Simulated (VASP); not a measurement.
# FeS2 (Pnnm) in VASP: further runs

The runs below take FeS2 through single point, relaxation of cell and atoms, with PBEsol.

Everything below comes from runs of VASP 6.6.1. Logs are shortened: lines on timing, memory, paths and dates and some standing lists are left out, and cuts for length are marked.

### 1 The cell of the first run

It takes space group Pnnm (No. 58, orthorhombic). Conventional cell: a = 4.440 Å, b = 5.390 Å, c = 3.370 Å, α = 90.00°, β = 90.00°, γ = 90.00°. Within 2.9 Å of Fe (site symmetry 2/m) lie 6 S at 2.21 to 2.24 Å. S (site symmetry m) has 6 Fe at 2.21 to 3.61 Å and 12 S at 2.25 to 3.37 Å within 3.7 Å.

### 2 Single point, PBEsol, collinear spin, ferromagnetic start

The input, INCAR:

```
PREC = Accurate ; ENCUT = 600
EDIFF = 1E-6 ; ISMEAR = -1
SIGMA = 0.05 ; LREAL = False
LASPH = True ; NELM = 200
ALGO = Normal ; ISIF = 2
LWAVE = False ; LCHARG = False
ISPIN = 2 ; MAGMOM = 3 3 0 0 0 0
LORBIT = 11 ; LMAXMIX = 4
GGA = PS ; NBANDS = 33
GGA_COMPAT = False
```

The input, KPOINTS:

```
Automatic mesh
0
Gamma
  6 5 8
```

The input, POSCAR:

```
FeS2
1.0
    4.4400000000      0.0000000000      0.0000000000
    0.0000000000      5.3900000000      0.0000000000
    0.0000000000      0.0000000000      3.3700000000
Fe S
2 4
Direct
    0.5000000000      0.5000000000      0.5000000000
    0.0000000000      0.0000000000      0.0000000000
    0.7030000000      0.1250000000      0.5000000000
    0.7970000000      0.6250000000      0.0000000000
    0.2970000000      0.8750000000      0.5000000000
    0.2030000000      0.3750000000      0.0000000000
```

Potentials or basis: VASP PAW PBE potentials, release 64 (Fe, S).

Command:

```sh
$ cat potpaw_PBE.64/Fe/POTCAR potpaw_PBE.64/S/POTCAR > POTCAR
$ mpirun -np 1 vasp_std > vasp.out
```

OUTCAR:

```text
PREC = Accurate
   ENCUT = 600
   EDIFF = 1E-6
   ISMEAR = -1
   LREAL = False
   LASPH = True
   NELM = 200
   ISIF = 2
   ISPIN = 2
   LORBIT = 11
   GGA = PS

 ion  position               nearest neighbor table
   1  0.500  0.500  0.500-   3 2.21   5 2.21   4 2.24   6 2.24   4 2.24   6 2.24
   2  0.000  0.000  0.000-   4 2.21   6 2.21   5 2.24   3 2.24   3 2.24   5 2.24
   3  0.703  0.125  0.500-   1 2.21   2 2.24   2 2.24   5 2.25
   4  0.797  0.625  0.000-   2 2.21   1 2.24   1 2.24   6 2.25
   5  0.297  0.875  0.500-   1 2.21   2 2.24   2 2.24   3 2.25
   6  0.203  0.375  0.000-   2 2.21   1 2.24   1 2.24   4 2.25

  LATTYP: Found a simple orthorhombic cell.
 ALAT       =     3.3700000000
 B/A-ratio  =     1.3175074184
 C/A-ratio  =     1.5994065282

  Lattice vectors:

 A1 = (   0.0000000000,   0.0000000000,   3.3700000000)
 A2 = (   4.4400000000,   0.0000000000,   0.0000000000)
 A3 = (   0.0000000000,   5.3900000000,   0.0000000000)

Analysis of symmetry for initial positions (statically):
=====================================================================
 Subroutine PRICEL returns:
 Original cell was already a primitive cell.

 Routine SETGRP: Setting up the symmetry group for a
 simple orthorhombic supercell.

 Subroutine GETGRP returns: Found  8 space group operations
 (whereof  4 operations were pure point group operations)
 out of a pool of  8 trial point group operations.

The static configuration has the point symmetry C_2h.
 The point group associated with its full space group is D_2h.

Analysis of symmetry for dynamics (positions and initial velocities):
=====================================================================
 Subroutine PRICEL returns:
 Original cell was already a primitive cell.

 Routine SETGRP: Setting up the symmetry group for a
 simple orthorhombic supercell.

 Subroutine GETGRP returns: Found  8 space group operations
 (whereof  4 operations were pure point group operations)
 out of a pool of  8 trial point group operations.

The dynamic configuration has the point symmetry C_2h.
 The point group associated with its full space group is D_2h.

Analysis of structural, dynamic, and magnetic symmetry:
=====================================================================
 Subroutine PRICEL returns:
 Original cell was already a primitive cell.

 Routine SETGRP: Setting up the symmetry group for a
 simple orthorhombic supercell.

 Subroutine GETGRP returns: Found  8 space group operations
 (whereof  4 operations were pure point group operations)
 out of a pool of  8 trial point group operations.

The overall configuration has the point symmetry C_2h.
 The point group associated with its full space group is D_2h.

 Subroutine INISYM returns: Found  8 space group operations
 (whereof  4 operations are pure point group operations),
 and found     1 'primitive' translations

----------------------------------------------------------------------------------------

                                     Primitive cell

  volume of cell :      80.6495

  direct lattice vectors                    reciprocal lattice vectors
     4.440000000  0.000000000  0.000000000     0.225225225  0.000000000  0.000000000
     0.000000000  5.390000000  0.000000000     0.000000000  0.185528757  0.000000000
     0.000000000  0.000000000  3.370000000     0.000000000  0.000000000  0.296735905

  length of vectors
     4.440000000  5.390000000  3.370000000     0.225225225  0.185528757  0.296735905

  position of ions in fractional coordinates (direct lattice)
     0.500000000  0.500000000  0.500000000
     0.000000000  0.000000000  0.000000000
     0.703000000  0.125000000  0.500000000
     0.797000000  0.625000000  0.000000000
     0.297000000  0.875000000  0.500000000
     0.203000000  0.375000000  0.000000000

  ion indices of the primitive-cell ions
   primitive index   ion index
                 1           1
                 2           2
                 3           3
                 4           4
                 5           5
                 6           6

----------------------------------------------------------------------------------------

 KPOINTS: Automatic mesh

[... 49 lines left out ...]
   k-points           NKPTS =     60   k-points in BZ     NKDIM =     60   number of bands    NBANDS=     33
   number of dos      NEDOS =    301   number of ions     NIONS =      6
   total plane-waves  NPLWV =  48384
   dimension x,y,z NGX =    36 NGY =   48 NGZ =   28
   dimension x,y,z NGXF=    72 NGYF=   96 NGZF=   56
   ions per type =               2   4
   NGX,Y,Z   is equivalent  to a cutoff of  13.48, 14.80, 13.81 a.u.
   NGXF,Y,Z  is equivalent  to a cutoff of  26.96, 29.61, 27.63 a.u.
 SYSTEM =  unknown system
   PREC   = accura    normal or accurate (medium, high low for compatibility)
   ISTART =      0    job   : 0-new  1-cont  2-samecut
   ICHARG =      2    charge: 1-file 2-atom 10-const
   ISPIN  =      2    spin polarized calculation?
   LNONCOLLINEAR =      F non collinear calculations
   LSORBIT =      F    spin-orbit coupling
   LASPH  =      T    aspherical Exc in radial PAW
   ENCUT  =  600.0 eV  44.10 Ry    6.64 a.u.   8.87 10.77  6.73*2*pi/ulx,y,z
   NELM   =    200;   NELMIN=  2; NELMDL= -5     # of ELM steps
   EDIFF  = 0.1E-05   stopping-criterion for ELM
   LREAL  =      F    real-space projection
   EDIFFG = 0.1E-04   stopping-criterion for IOM
   NSW    =      0    number of steps for IOM
   IBRION =     -1    ionic relax: 0-MD 1-quasi-New 2-CG
   NFREE  =      0    steps in history (QN), initial steepest desc. (CG)
   ISIF   =      2    stress and relaxation
   ISYM   =      2    0-nonsym 1-usesym 2-fastsym
   POTIM  = 0.5000    time-step for ionic-motion
   TEBEG  =    0.0;   TEEND  =   0.0 temperature during run
   PSTRESS=    0.0 pullay stress
   NELECT =      40.0000    total number of electrons
   NUPDOWN=      -1.0000    fix difference up-down
   EMIN   =  10.00;   EMAX   =-10.00  energy-range for DOS
   EFERMI =   0.00;   METHOD = LEGACY
   ISMEAR =    -1;   SIGMA  =   0.05  broadening in eV -4-tet -1-fermi 0-gaus
   EFERMI_NEDOS =   21; number of points for ismear=-14 and -15
   IALGO  =     38    algorithm
   IMIX   =      4    mixing-type and parameters
     AMIX     =   0.40;   BMIX     =  1.00
     AMIX_MAG =   1.60;   BMIX_MAG =  1.00
  volume/ion in A,a.u.               =      13.44        90.71
  Fermi-wavevector in a.u.,A,eV,Ry     =   1.295869  2.448836 22.847927  1.679275
  Thomas-Fermi vector in A             =   2.427361
   LORBIT       =     11    0 simple, 1 ext, 2 COOP (PROOUT), +10 PAW based schemes
   GGA     = PS    functional components
   LHFCALC =     F    Hartree Fock is set to
   AEXX    =    0.0000 exact exchange contribution
   IVDW    =     0    specifies the selected vdW correction
   LEPSILON=     F    determine dielectric tensor
   LRPA    =     F    only Hartree local field effects (RPA)
 spin polarized calculation
  energy-cutoff  :      600.00
  volume of cell :       80.65
 maximum number of plane-waves:      2717
 NGX is ok and might be reduce to    36

 number of electron      39.9999994 magnetization      -0.0196688

 number of electron      39.9999994 magnetization       0.0021114

 Free energy of the ion-electron system (eV)
  ---------------------------------------------------
  ext. energy  EPLUGINS =         0.00000000
  ---------------------------------------------------
  free energy    TOTEN  =       -39.51408834 eV

  energy without entropy =      -39.51405356  energy(sigma->0) =      -39.51407095

 E-fermi :   8.2459     XC(G=0): -11.9301

 val. band max:        7.8016002554   @ k =   0.0000   0.4000   0.2500
 cond. band min:       8.6413591382   @ k =   0.0000   0.4000   0.5000
 fundamental gap:      0.8397588828
 Fermi energy:         8.2459249375

 spin component 1

 k-point     1 :       0.0000    0.0000    0.0000
  band No.  band energies     occupation
      1      -9.0216      1.00000
      2      -6.5850      1.00000
      3      -4.7609      1.00000
      4      -4.0119      1.00000
      5       0.0858      1.00000
      6       1.5719      1.00000
[... 829 lines left out ...]
     31      16.4457      0.00000
     32      16.4457      0.00000

 [... further k-points ...]

 spin component 2

 k-point     1 :       0.0000    0.0000    0.0000
  band No.  band energies     occupation
      1      -9.0214      1.00000
      2      -6.5848      1.00000
      3      -4.7608      1.00000
      4      -4.0117      1.00000
      5       0.0861      1.00000
      6       1.5722      1.00000
[... 829 lines left out ...]
     31      16.4459      0.00000
     32      16.4459      0.00000

 [... further k-points ...]

 [bands above 32 left out]

------------------------ aborting loop because EDIFF is reached ----------------------------------------

  FORCE on cell =-STRESS in cart. coord.  units (eV):
  Direction    XX          YY          ZZ          XY          YZ          ZX
  --------------------------------------------------------------------------------------
  -------------------------------------------------------------------------------------
  Total       -2.9940834     -2.3876551     -2.6313657     -0.0000000      0.0000000      0.0000000
  in kB      -59.4802571    -47.4329933    -52.2745329     -0.0000000      0.0000000      0.0000000
  external PRESSURE =     -53.0625944 kB  Pullay stress =       0.0000000 kB

 VOLUME and BASIS-vectors are now :
 -----------------------------------------------------------------------------
  energy-cutoff  :      600.00
  volume of cell :       80.65
      direct lattice vectors                 reciprocal lattice vectors
     4.440000000  0.000000000  0.000000000     0.225225225  0.000000000  0.000000000
     0.000000000  5.390000000  0.000000000     0.000000000  0.185528757  0.000000000
     0.000000000  0.000000000  3.370000000     0.000000000  0.000000000  0.296735905

 POSITION                                       TOTAL-FORCE (eV/Angst)
 -----------------------------------------------------------------------------------
      2.22000      2.69500      1.68500         0.000000      0.000000      0.000000
      0.00000      0.00000      0.00000         0.000000      0.000000      0.000000
      3.12132      0.67375      1.68500         0.245284     -0.028119      0.000000
      3.53868      3.36875      0.00000        -0.245284     -0.028119      0.000000
      1.31868      4.71625      1.68500        -0.245284      0.028119     -0.000000
      0.90132      2.02125      0.00000         0.245284      0.028119      0.000000
 -----------------------------------------------------------------------------------
    total drift:                               -0.000000      0.000000      0.000000

  FREE ENERGIE OF THE ION-ELECTRON SYSTEM (eV)
  ---------------------------------------------------
  free  energy   TOTEN  =       -39.5140883355 eV

  energy  without entropy=      -39.5140535617  energy(sigma->0) =      -39.51407095

 total charge

# of ion       s       p       d       tot
------------------------------------------
    1        0.447   0.671   6.531   7.650
    2        0.447   0.671   6.531   7.650
    3        1.340   2.276   0.000   3.615
    4        1.340   2.276   0.000   3.615
    5        1.340   2.276   0.000   3.615
    6        1.340   2.276   0.000   3.615
--------------------------------------------------
tot          6.253  10.446  13.062  29.761

 magnetization (x)

# of ion       s       p       d       tot
------------------------------------------
    1       -0.000   0.000   0.000   0.000
    2       -0.000   0.000   0.000   0.000
    3       -0.000  -0.000   0.000  -0.000
    4       -0.000  -0.000   0.000  -0.000
    5       -0.000  -0.000   0.000  -0.000
    6       -0.000  -0.000   0.000  -0.000
--------------------------------------------------
tot         -0.000  -0.000   0.000   0.000
```

It took 9.1 min on 1 thread of Oxide Virtual Turin-like, shared host; peak memory 0.39 GiB.

Results:

```
Free energy                                           : -39.5141 eV
Pressure                                              : -5.3 GPa
Largest force                                         : 0.247 eV/Å
Band gap on the k mesh                                : 0.84 eV (least direct gap 1.08 eV)
Net moment                                            : 0.00 μB per cell
Valence electrons inside the program's atomic spheres : Fe 7.65; S 3.62
```

Forces in eV/Å, atoms in the order of the input:
```
Fe   0.000  0.000  0.000
Fe   0.000  0.000  0.000
S    0.245 -0.028  0.000
S   -0.245 -0.028  0.000
S   -0.245  0.028  0.000
S    0.245  0.028  0.000
```

Stress tensor (GPa, compression positive):
```
-5.95  0.00  0.00
 0.00 -4.74  0.00
 0.00  0.00 -5.23
```

Caveat: the cell stands under tension; the moments typed at the start vanished in this run; the PAW data sets were made with another functional, which shifts forces and pressure a little. Expect the measured gap to be larger: semilocal functionals such as PBEsol lack the derivative discontinuity.

### 3 Relaxation of cell and atoms, PBEsol, collinear spin, ferromagnetic start

The input, INCAR:

```
SYSTEM = FeS2
ALGO = Normal
EDIFF = 1E-7
EDIFFG = -0.01
ENCUT = 600
GGA = PS
GGA_COMPAT = .FALSE.
IBRION = 2
ISIF = 3
ISMEAR = -1
ISPIN = 2
KPAR = 4
LASPH = .TRUE.
LCHARG = .FALSE.
LMAXMIX = 4
LORBIT = 11
LREAL = .FALSE.
LWAVE = .FALSE.
MAGMOM = 3 3 0 0 0 0
NELM = 200
NELMIN = 4
NSW = 60
PREC = Accurate
SIGMA = 0.05
```

The input, KPOINTS:

```
k-points
0
G
  6 5 8
  0 0 0
```

POSCAR is that of step 2.

Potentials or basis: VASP PAW PBE potentials, release 64 (Fe, S).

Command:

```sh
$ cat potpaw_PBE.64/Fe/POTCAR potpaw_PBE.64/S/POTCAR > POTCAR
$ mpirun -np 4 vasp_std > vasp.out
```

Wall time 12 min (4 MPI ranks of Oxide Virtual Turin-like, shared host); peak memory 0.38 GiB.

It converged, with:

- Free energy: -39.5663 eV
- Relaxed volume: 13.02 Å³/atom
- Relaxed cell: a = 4.371 Å, b = 5.338 Å, c = 3.347 Å, α = 90.00°, β = 90.00°, γ = 90.00°
- Space group after relaxing (to 0.1 Å): Pnnm (No. 58)
- Energy gained by relaxing: 8.7 meV/atom
- Ionic steps: 7
- Pressure after relaxing: 0.0 GPa
- Largest force after relaxing: 0.008 eV/Å
- Band gap on the k mesh: 0.97 eV (least direct gap 1.25 eV)
- Net moment: 0.00 μB per cell
- Valence electrons inside the program's atomic spheres: Fe 7.76; S 3.63

Forces on the atoms (eV/Å):
```
Fe   0.000  0.000  0.000
Fe   0.000  0.000  0.000
S    0.004  0.007  0.000
S   -0.004  0.007  0.000
S   -0.004 -0.007  0.000
S    0.004 -0.007  0.000
```

Step by step:
```
step  energy change (eV)  largest force (eV/Å)  pressure (GPa)  volume (Å³)
   1              0.0000                0.2470           -5.32        80.65
   2             -0.0025                0.0645            6.31        75.55
   3             -0.0492                0.1089            0.18        78.00
   4             -0.0515                0.0452            0.04        78.07
   5             -0.0519                0.0256           -0.02        78.11
   6             -0.0521                0.0037            0.00        78.11
   7             -0.0522                0.0081            0.01        78.11
```

Final structure:
```yaml
crystal:
  lattice:
    - [4.37099, 0.00000, 0.00000]
    - [0.00000, 5.33830, 0.00000]
    - [0.00000, 0.00000, 3.34744]
  atoms:
    - { symbol: Fe, position: [0.50000, 0.50000, 0.50000] }
    - { symbol: Fe, position: [0.00000, 0.00000, 0.00000] }
    - { symbol: S, position: [0.70632, 0.12507, 0.50000] }
    - { symbol: S, position: [0.79368, 0.62507, 0.00000] }
    - { symbol: S, position: [0.29368, 0.87493, 0.50000] }
    - { symbol: S, position: [0.20632, 0.37493, 0.00000] }
```

Levels at points of the mesh, in eV from the valence-band top:
Spin up:
```
           k point  band 17  band 18  band 19  band 20  band 21  band 22  band 23  band 24
(0.00, 0.00, 0.00)    -1.02    -0.84    -0.83    -0.50     1.14     1.50     2.87     3.25
(0.50, 0.00, 0.00)    -0.72    -0.72    -0.12    -0.12     1.92     1.92     1.93     1.93
(0.00, 0.00, 0.50)    -0.97    -0.97    -0.47    -0.47     1.58     1.58     1.79     1.79
(0.50, 0.00, 0.50)    -0.82    -0.82    -0.38    -0.38     1.57     1.57     1.99     1.99
```
Spin down:
```csv
k point,band 18,band 19,band 20,band 21,band 22,band 23
"(0.00, 0.00, 0.00)",-0.84,-0.83,-0.50,1.14,1.50,2.87
"(0.50, 0.00, 0.00)",-0.72,-0.12,-0.12,1.92,1.92,1.93
"(0.00, 0.00, 0.50)",-0.97,-0.47,-0.47,1.58,1.58,1.79
"(0.50, 0.00, 0.50)",-0.82,-0.38,-0.38,1.57,1.57,1.99
```

Caveat: the moments typed at the start vanished in this run; the PAW data sets were made with another functional, which shifts forces and pressure a little.
